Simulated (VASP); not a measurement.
# Si (P6_3/mmc) in VASP: notebook

The runs below take Si through single point, with LDA.

Everything below comes from runs of VASP 6.6.1. Logs are shortened: lines on timing, memory, paths and dates and some standing lists are left out, and cuts for length are marked.

## (1) The cell of the first run

It takes space group P6_3/mmc (No. 194, hexagonal). Conventional cell: a = 3.752 Å, b = 3.752 Å, c = 6.455 Å, α = 90.00°, β = 90.00°, γ = 120.00°. Si (site symmetry 3m) has 4 Si at 2.23 to 2.39 Å within 2.9 Å.

This isn't the form of Si at room conditions, which is diamond.

## (2) Single point, LDA

INCAR reads:

```
SYSTEM = Si
PREC = Accurate ; ENCUT = 520
EDIFF = 1E-6 ; ISMEAR = 0
SIGMA = 0.03 ; LREAL = .False.
LASPH = .True. ; NELM = 80
ALGO = Normal ; ISIF = 2
LWAVE = .False. ; LCHARG = .False.
NBANDS = 16
```

KPOINTS reads:

```
Automatic mesh
0
Gamma
  12 12 6
  0 0 0
```

POSCAR reads:

```
Si
1.0
    3.7522730523      0.0000000000      0.0000000000
   -1.8761365262      3.2495637852      0.0000000000
    0.0000000000      0.0000000000      6.4554105591
Si
4
Direct
    0.3333333333      0.6666666667      0.0773474439
    0.6666666667      0.3333333333      0.5773474439
    0.3333333333      0.6666666667      0.4226525561
    0.6666666667      0.3333333333      0.9226525561
```

Potentials or basis: VASP PAW LDA potentials, release 64 (Si).

Run with:

```sh
$ cat potpaw_LDA.64/Si/POTCAR > POTCAR
$ mpirun -np 1 vasp_std > vasp.out
```

OUTCAR:

```text
SYSTEM = Si
   PREC = Accurate
   ENCUT = 520
   EDIFF = 1E-6
   ISMEAR = 0
   LREAL = .False.
   LASPH = .True.
   NELM = 80
   ISIF = 2

 ion  position               nearest neighbor table
   1  0.333  0.667  0.077-   3 2.23   4 2.39   4 2.39   4 2.39
   2  0.667  0.333  0.577-   4 2.23   3 2.39   3 2.39   3 2.39
   3  0.333  0.667  0.423-   1 2.23   2 2.39   2 2.39   2 2.39
   4  0.667  0.333  0.923-   2 2.23   1 2.39   1 2.39   1 2.39

  LATTYP: Found a hexagonal cell.
 ALAT       =     3.7522730523
 C/A-ratio  =     1.7204000000

  Lattice vectors:

 A1 = (   3.7522730523,   0.0000000000,   0.0000000000)
 A2 = (  -1.8761365262,   3.2495637852,   0.0000000000)
 A3 = (   0.0000000000,   0.0000000000,   6.4554105591)

Analysis of symmetry for initial positions (statically):
=====================================================================
 Subroutine PRICEL returns:
 Original cell was already a primitive cell.

 Routine SETGRP: Setting up the symmetry group for a
 hexagonal supercell.

 Subroutine GETGRP returns: Found 24 space group operations
 (whereof 12 operations were pure point group operations)
 out of a pool of 24 trial point group operations.

The static configuration has the point symmetry D_3d.
 The point group associated with its full space group is D_6h.

Analysis of symmetry for dynamics (positions and initial velocities):
=====================================================================
 Subroutine PRICEL returns:
 Original cell was already a primitive cell.

 Routine SETGRP: Setting up the symmetry group for a
 hexagonal supercell.

 Subroutine GETGRP returns: Found 24 space group operations
 (whereof 12 operations were pure point group operations)
 out of a pool of 24 trial point group operations.

The dynamic configuration has the point symmetry D_3d.
 The point group associated with its full space group is D_6h.

 Subroutine INISYM returns: Found 24 space group operations
 (whereof 12 operations are pure point group operations),
 and found     1 'primitive' translations

----------------------------------------------------------------------------------------

                                     Primitive cell

  volume of cell :      78.7124

  direct lattice vectors                    reciprocal lattice vectors
     3.752273052  0.000000000  0.000000000     0.266505125  0.153866806  0.000000000
    -1.876136526  3.249563785  0.000000000     0.000000000  0.307733612  0.000000000
     0.000000000  0.000000000  6.455410559     0.000000000  0.000000000  0.154908815

  length of vectors
     3.752273052  3.752273052  6.455410559     0.307733612  0.307733612  0.154908815

  position of ions in fractional coordinates (direct lattice)
     0.333333333  0.666666667  0.077347444
     0.666666667  0.333333333  0.577347444
     0.333333333  0.666666667  0.422652556
     0.666666667  0.333333333  0.922652556

  ion indices of the primitive-cell ions
   primitive index   ion index
                 1           1
                 2           2
                 3           3
                 4           4

----------------------------------------------------------------------------------------

 KPOINTS: Automatic mesh

Automatic generation of k-mesh.
 Grid dimensions read from file:
 generate k-points for:   12   12    6

 Generating k-lattice:

  Cartesian coordinates                     Fractional coordinates (reciprocal lattice)
     0.022208760  0.012822234  0.000000000     0.083333333  0.000000000  0.000000000
     0.000000000  0.025644468  0.000000000     0.000000000  0.083333333  0.000000000
     0.000000000  0.000000000  0.025818136     0.000000000  0.000000000  0.166666667

  Length of vectors
     0.025644468  0.025644468  0.025818136

  Shift w.r.t. Gamma in fractional coordinates (k-lattice)
     0.000000000  0.000000000  0.000000000

 Subroutine IBZKPT returns following result:
 ===========================================

 Found     76 irreducible k-points:

 Following reciprocal coordinates:
            Coordinates               Weight
  0.000000  0.000000  0.000000      1.000000
  0.083333  0.000000  0.000000      6.000000
  0.166667  0.000000  0.000000      6.000000
  0.250000  0.000000  0.000000      6.000000
  0.333333  0.000000  0.000000      6.000000
  0.416667  0.000000  0.000000      6.000000
[... 16 lines left out ...]
  0.250000  0.000000  0.166667     12.000000
  0.333333  0.000000  0.166667     12.000000
 [... further k-points ...]
   k-points           NKPTS =     76   k-points in BZ     NKDIM =     76   number of bands    NBANDS=     16
   number of dos      NEDOS =    301   number of ions     NIONS =      4
   total plane-waves  NPLWV =  37632
   dimension x,y,z NGX =    28 NGY =   28 NGZ =   48
   dimension x,y,z NGXF=    56 NGYF=   56 NGZF=   96
   ions per type =               4
   NGX,Y,Z   is equivalent  to a cutoff of  12.41, 12.41, 12.36 a.u.
   NGXF,Y,Z  is equivalent  to a cutoff of  24.81, 24.81, 24.72 a.u.
 SYSTEM =  Si
   PREC   = accura    normal or accurate (medium, high low for compatibility)
   ISTART =      0    job   : 0-new  1-cont  2-samecut
   ICHARG =      2    charge: 1-file 2-atom 10-const
   ISPIN  =      1    spin polarized calculation?
   LNONCOLLINEAR =      F non collinear calculations
   LSORBIT =      F    spin-orbit coupling
   LASPH  =      T    aspherical Exc in radial PAW
   ENCUT  =  520.0 eV  38.22 Ry    6.18 a.u.   6.98  6.98 12.00*2*pi/ulx,y,z
   NELM   =     80;   NELMIN=  2; NELMDL= -5     # of ELM steps
   EDIFF  = 0.1E-05   stopping-criterion for ELM
   LREAL  =      F    real-space projection
   EDIFFG = 0.1E-04   stopping-criterion for IOM
   NSW    =      0    number of steps for IOM
   IBRION =     -1    ionic relax: 0-MD 1-quasi-New 2-CG
   NFREE  =      0    steps in history (QN), initial steepest desc. (CG)
   ISIF   =      2    stress and relaxation
   ISYM   =      2    0-nonsym 1-usesym 2-fastsym
   POTIM  = 0.5000    time-step for ionic-motion
   TEBEG  =    0.0;   TEEND  =   0.0 temperature during run
   PSTRESS=    0.0 pullay stress
   NELECT =      16.0000    total number of electrons
   NUPDOWN=      -1.0000    fix difference up-down
   EMIN   =  10.00;   EMAX   =-10.00  energy-range for DOS
   EFERMI =   0.00;   METHOD = LEGACY
[... 44 lines left out ...]
      2      -3.6708      2.00000
      3      -1.8660      2.00000
      4       4.8098      2.00000
      5       5.0908      2.00000
      6       5.0908      2.00000
[... 8 lines left out ...]
     15      10.7562      0.00000
     16      12.0571      0.00000

 k-point     2 :       0.0833    0.0000    0.0000
  band No.  band energies     occupation
      1      -6.0560      2.00000
      2      -3.5841      2.00000
      3      -1.8178      2.00000
      4       4.3788      2.00000
      5       4.7425      2.00000
      6       4.9006      2.00000
[... 8 lines left out ...]
     15      11.0893      0.00000
     16      11.5216      0.00000

 k-point     3 :       0.1667    0.0000    0.0000
  band No.  band energies     occupation
      1      -5.8078      2.00000
      2      -3.3257      2.00000
      3      -1.6926      2.00000
      4       3.1290      2.00000
      5       4.4887      2.00000
      6       4.5047      2.00000
[... 8 lines left out ...]
     15      11.9464      0.00000
     16      12.0615      0.00000

 k-point     4 :       0.2500    0.0000    0.0000
  band No.  band energies     occupation
      1      -5.4035      2.00000
      2      -2.9018      2.00000
      3      -1.5709      2.00000
      4       1.9626      2.00000
      5       3.3895      2.00000
      6       4.0630      2.00000
[... 8 lines left out ...]
     15      12.4974      0.00000
     16      12.7199      0.00000

 k-point     5 :       0.3333    0.0000    0.0000
  band No.  band energies     occupation
      1      -4.8649      2.00000
      2      -2.3289      2.00000
      3      -1.6528      2.00000
      4       1.1971      2.00000
      5       2.0849      2.00000
      6       3.4859      2.00000
[... 8 lines left out ...]
     15      13.5703      0.00000
     16      13.6855      0.00000

 k-point     6 :       0.4167    0.0000    0.0000
  band No.  band energies     occupation
      1      -4.2600      2.00000
      2      -2.0926      2.00000
      3      -1.6669      2.00000
      4       0.9715      2.00000
      5       1.0152      2.00000
      6       2.9123      2.00000
[... 8 lines left out ...]
     15      12.5896      0.00000
     16      14.3307      0.00000

 k-point     7 :       0.5000    0.0000    0.0000
  band No.  band energies     occupation
      1      -3.8961      2.00000
      2      -2.4468      2.00000
      3      -1.2482      2.00000
      4       0.4006      2.00000
      5       1.0737      2.00000
      6       2.6378      2.00000
[... 8 lines left out ...]
     15      12.0625      0.00000
     16      14.2361      0.00000

 k-point     8 :       0.0833    0.0833    0.0000
  band No.  band energies     occupation
      1      -5.8901      2.00000
      2      -3.4115      2.00000
      3      -1.7306      2.00000
      4       3.5385      2.00000
      5       4.3653      2.00000
      6       4.7077      2.00000
[... 8 lines left out ...]
     15      10.9963      0.00000
     16      11.7565      0.00000

 k-point     9 :       0.1667    0.0833    0.0000
  band No.  band energies     occupation
      1      -5.5634      2.00000
      2      -3.0699      2.00000
      3      -1.6017      2.00000
      4       2.4637      2.00000
      5       3.7816      2.00000
      6       3.9694      2.00000
[... 8 lines left out ...]
     15      11.7684      0.00000
     16      12.0240      0.00000
[... 172 lines left out ...]
 k-point    19 :       0.3333    0.3333    0.0000
  band No.  band energies     occupation
      1      -2.9615      2.00000
      2      -2.9615      2.00000
      3      -0.1604      2.00000
      4      -0.1604      2.00000
      5       1.0329      2.00000
      6       2.1846      2.00000
[... 8 lines left out ...]
     15      12.6879      0.00000
     16      12.6879      0.00000

 k-point    20 :       0.0000    0.0000    0.1667
  band No.  band energies     occupation
      1      -6.0503      2.00000
      2      -4.0877      2.00000
      3      -1.2888      2.00000
      4       4.0739      2.00000
      5       5.1615      2.00000
      6       5.1615      2.00000
[... 8 lines left out ...]
     15      10.5060      0.00000
     16      12.3061      0.00000

 k-point    21 :       0.0833    0.0000    0.1667
  band No.  band energies     occupation
      1      -5.9669      2.00000
      2      -4.0044      2.00000
      3      -1.2398      2.00000
      4       4.0172      2.00000
      5       4.4658      2.00000
      6       4.9725      2.00000
[... 8 lines left out ...]
     15      10.8770      0.00000
     16      11.8270      0.00000

 k-point    22 :       0.1667    0.0000    0.1667
  band No.  band energies     occupation
      1      -5.7192      2.00000
      2      -3.7576      2.00000
      3      -1.1136      2.00000
      4       3.2133      2.00000
      5       3.7328      2.00000
      6       4.5626      2.00000
[... 8 lines left out ...]
     15      11.6542      0.00000
     16      12.1041      0.00000

 k-point    23 :       0.2500    0.0000    0.1667
  band No.  band energies     occupation
      1      -5.3158      2.00000
      2      -3.3606      2.00000
      3      -0.9992      2.00000
      4       2.0821      2.00000
      5       2.8404      2.00000
      6       4.1381      2.00000
[... 8 lines left out ...]
     15      12.5722      0.00000
     16      12.6649      0.00000

 k-point    24 :       0.3333    0.0000    0.1667
  band No.  band energies     occupation
      1      -4.7791      2.00000
      2      -2.8586      2.00000
      3      -1.1080      2.00000
      4       1.3956      2.00000
      5       1.6965      2.00000
      6       3.7886      2.00000
[... 8 lines left out ...]
     15      13.6709      0.00000
     16      13.7857      0.00000

 [... further k-points ...]
[... 5 lines left out ...]
  --------------------------------------------------------------------------------------
  -------------------------------------------------------------------------------------
  Total       -0.7614973     -0.7614973      1.1995813      0.0000000      0.0000000      0.0000000
  in kB      -15.5001390    -15.5001390     24.4172583      0.0000000      0.0000000      0.0000000
  external PRESSURE =      -2.1943399 kB  Pullay stress =       0.0000000 kB

 VOLUME and BASIS-vectors are now :
 -----------------------------------------------------------------------------
  energy-cutoff  :      520.00
  volume of cell :       78.71
      direct lattice vectors                 reciprocal lattice vectors
     3.752273052  0.000000000  0.000000000     0.266505125  0.153866806  0.000000000
    -1.876136526  3.249563785  0.000000000     0.000000000  0.307733612  0.000000000
     0.000000000  0.000000000  6.455410559     0.000000000  0.000000000  0.154908815

 POSITION                                       TOTAL-FORCE (eV/Angst)
 -----------------------------------------------------------------------------------
     -0.00000      2.16638      0.49931        -0.000000      0.000000     -2.319089
      1.87614      1.08319      3.72701         0.000000      0.000000     -2.319089
     -0.00000      2.16638      2.72840        -0.000000     -0.000000      2.319089
      1.87614      1.08319      5.95610         0.000000     -0.000000      2.319089
 -----------------------------------------------------------------------------------
    total drift:                               -0.000000      0.000000     -0.000000

  FREE ENERGIE OF THE ION-ELECTRON SYSTEM (eV)
  ---------------------------------------------------
  free  energy   TOTEN  =       -23.4156153944 eV

  energy  without entropy=      -23.4152070403  energy(sigma->0) =      -23.41541122
```

Run time: 37 s. Hardware: 1 thread of AMD EPYC 9R45 (Zen 5), shared host; peak memory 0.16 GiB.

What came out:

| Item | Value |
| --- | --- |
| Free energy | -23.4156 eV |
| Pressure | -0.2 GPa |
| Largest force | 2.319 eV/Å |
| Band gap on the k mesh | zero (bands 8 and 9 overlap by 0.55 eV) |

Forces on the atoms (eV/Å):
```
Si   0.000  0.000 -2.319
Si   0.000  0.000 -2.319
Si   0.000  0.000  2.319
Si   0.000  0.000  2.319
```

Levels at points of the mesh, in eV from the Fermi level:
```
           k point  band 6  band 7  band 8  band 9  band 10  band 11
(0.00, 0.00, 0.00)   -1.38    0.32    0.32    1.41     1.69     1.69
(0.50, 0.00, 0.00)   -3.83   -3.04   -1.26    0.40     1.70     2.21
(0.00, 0.00, 0.50)   -0.77   -0.77   -0.77    2.10     2.10     2.91
(0.50, 0.00, 0.50)   -3.25   -2.38   -2.38    0.27     0.27     1.55
```

Caveat: semilocal functionals underestimate gaps, and a narrow one can read as zero; forces of over 1 eV/Å act on the atoms, so gaps and moduli don't describe the material at rest.

## (3) Single point, LDA

INCAR is that of step 2.

KPOINTS reads:

```
regular mesh
0
Gamma
  12 12 6
  0 0 0
```

POSCAR reads:

```
Si
1.0
    3.6607427577      0.0000000000      0.0000000000
   -1.8303713789      3.1702962248      0.0000000000
    0.0000000000      0.0000000000      6.7822581071
Si
4
Direct
    0.3333333333      0.6666666667      0.0582655800
    0.6666666667      0.3333333333      0.5582655800
    0.3333333333      0.6666666667      0.4417344200
    0.6666666667      0.3333333333      0.9417344200
```

Potentials or basis: VASP PAW LDA potentials, release 64 (Si).

Run with:

```sh
$ cat potpaw_LDA.64/Si/POTCAR > POTCAR
$ mpirun -np 1 vasp_std > vasp.out
```

Wall time 45 s (1 thread of AMD EPYC 9R45 (Zen 5), shared host); peak memory 0.16 GiB.

Results (log left out):

```yaml
Free_energy: -23.2137 eV
Pressure: 3.1 GPa
Largest_force: 1.440 eV/Å
Band_gap_on_the_k_mesh: 0.40 eV
```

Forces on the atoms (eV/Å):
```
Si   0.000  0.000  1.440
Si   0.000  0.000  1.440
Si   0.000  0.000 -1.440
Si   0.000  0.000 -1.440
```

Stress tensor (GPa, compression positive):
```
 11.15   0.00   0.00
  0.00  11.15   0.00
  0.00   0.00 -13.13
```

Levels at points of the mesh, in eV from the valence-band top:
```csv
k point,band 6,band 7,band 8,band 9,band 10,band 11
"(0.00, 0.00, 0.00)",-0.23,0.00,0.00,0.40,2.32,2.74
"(0.50, 0.00, 0.00)",-2.68,-2.60,-1.65,0.79,2.20,2.79
"(0.00, 0.00, 0.50)",-0.53,-0.53,-0.53,2.76,2.76,3.38
"(0.50, 0.00, 0.50)",-2.49,-2.24,-2.24,0.70,0.70,1.47
```

Caveat: the stress differs along the axes, from -13 to 11 GPa; forces of over 1 eV/Å act on the atoms, so gaps and moduli don't describe the material at rest. A k mesh can miss the band edges.

## (4) Single point, LDA

INCAR reads:

```
PREC = Accurate
ENCUT = 520
EDIFF = 1E-6
ISMEAR = 0
SIGMA = 0.03
LREAL = False
LASPH = True
NELM = 60
ALGO = Normal
ISIF = 2
LWAVE = False
LCHARG = False
NBANDS = 16
```

KPOINTS reads:

```
Automatic mesh
0
Gamma
  12 12 6
```

POSCAR reads:

```
Si
1.0
    3.7522730523      0.0000000000      0.0000000000
   -1.8761365262      3.2495637852      0.0000000000
    0.0000000000      0.0000000000      6.4554105591
Si
4
Direct
    0.3333333333      0.6666666667      0.0391837161
    0.6666666667      0.3333333333      0.5391837161
    0.3333333333      0.6666666667      0.4608162839
    0.6666666667      0.3333333333      0.9608162839
```

Run with:

```sh
$ cat potpaw_LDA.64/Si/POTCAR > POTCAR
$ mpirun -np 1 vasp_std > vasp.out
```

It took 38 s on 1 thread of AMD EPYC 9R45 (Zen 5), shared host; peak memory 0.16 GiB.

Results (log left out):

- Free energy: -22.7589 eV
- Pressure: 4.6 GPa
- Largest force: 2.223 eV/Å
- Band gap on the k mesh: zero (bands 8 and 9 overlap by 0.93 eV)

Forces on the atoms (eV/Å):
```
Si   0.000  0.000  2.223
Si   0.000  0.000  2.223
Si   0.000  0.000 -2.223
Si   0.000  0.000 -2.223
```

Stress tensor (GPa, compression positive):
```
11.50  0.00  0.00
 0.00 11.50  0.00
 0.00  0.00 -9.32
```

Levels at points of the mesh, in eV from the Fermi level:
| k point | band 6 | band 7 | band 8 | band 9 | band 10 | band 11 |
| --- | --- | --- | --- | --- | --- | --- |
| (0.00, 0.00, 0.00) | -1.09 | -1.09 | 0.64 | 0.83 | 0.97 | 1.92 |
| (0.50, 0.00, 0.00) | -3.65 | -2.55 | -2.53 | -0.21 | 1.53 | 2.75 |
| (0.00, 0.00, 0.50) | -1.64 | -1.64 | -1.64 | 1.53 | 1.53 | 2.52 |
| (0.50, 0.00, 0.50) | -3.18 | -2.17 | -2.17 | 0.49 | 0.49 | 0.66 |

Caveat: the stress differs along the axes, from -9 to 12 GPa; forces of over 1 eV/Å act on the atoms, so gaps and moduli don't describe the material at rest.

## (5) Overview

```tsv
cell	gap on the mesh (eV)	pressure (GPa)	largest force (eV/Å)
a = 3.752, b = 3.752, c = 6.455 Å, angles 90.0, 90.0, 120.0°, 4 atoms, atomic positions A	none	-0.2	2.32
a = 3.661, b = 3.661, c = 6.782 Å, angles 90.0, 90.0, 120.0°, 4 atoms, atomic positions B	0.40	3.1	1.44
a = 3.752, b = 3.752, c = 6.455 Å, angles 90.0, 90.0, 120.0°, 4 atoms, atomic positions C	none	4.6	2.22
```

Alike in all rows: task single point; level LDA; potentials or basis VASP PAW LDA potentials, release 64 (Si); no spin polarisation; k mesh 12 × 12 × 6; cutoff (eV) 520; smearing gaussian 0.03 eV.

Caveats: forces of over 1 eV/Å act on the atoms, so gaps and moduli don't describe the material at rest; semilocal functionals underestimate gaps, and a narrow one can read as zero (at least some runs); the stress differs along the axes, from -13 to 11 GPa (at least some runs); the stress differs along the axes, from -9 to 12 GPa (at least some runs).

Absolute energies hang on the potentials; compare differences alone.
